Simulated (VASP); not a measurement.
Set up this calculation in VASP 6.6.1, as the native input.

```yaml
Task: single point
Functional: PBE
Dispersion: D3(BJ)
Potentials_or_basis: VASP PAW PBE potentials, release 64 (S, Sn_d)
Cutoff: 400 eV
k_mesh: 9 × 9 × 1
Occupations: gaussian, width 0.02 eV
Spin: no spin polarisation
Dipole_correction: yes
Further_INCAR_settings: ALGO = Normal; EDIFF = 1e-06; NBANDS = 20; NELMDL = -8
```

The structure of SnS2 lies in POSCAR:

```
SnS2
1.0
    3.7380000000      0.0000000000      0.0000000000
   -1.8690000000      3.2372029593      0.0000000000
    0.0000000000      0.0000000000     31.9155374534
S Sn
2 1
Direct
    0.0000000000      0.0000000000      0.4559292463
    0.6666666667      0.3333333333      0.5440994676
    0.3333333333      0.6666666667      0.5000146862
```

The input as run:

INCAR

```
PREC = Accurate
ENCUT = 400
EDIFF = 1E-6
ISMEAR = 0
SIGMA = 0.02
LREAL = False
LASPH = True
NELM = 120
ALGO = Normal
ISIF = 2
LWAVE = False
LCHARG = False
LDIPOL = True
IDIPOL = 3
DIPOL = 0.5 0.5 0.500
GGA = PE
IVDW = 12
NBANDS = 20
GGA_COMPAT = False
NELMDL = -8
```

KPOINTS

```
Automatic mesh
0
Gamma
  9 9 1
```

Potentials or basis: VASP PAW PBE potentials, release 64 (S, Sn_d).

Launch:

```sh
$ cat potpaw_PBE.64/S/POTCAR potpaw_PBE.64/Sn_d/POTCAR > POTCAR
$ mpirun -np 1 vasp_std > vasp.out
```

Results of the run:

The largest force is 0.524 eV/Å. The band gap on the k mesh is 1.83 eV, indirect (least direct gap 1.97 eV) and the dispersion energy per atom is -0.226 eV.

Caveat: spin-orbit coupling is left out, which moves the levels of the heavy elements.

Run time: 72 s on 1 thread of Intel(R) Xeon(R) 6975P-C (Granite Rapids), with other jobs on the host, peak memory 0.36 GiB.
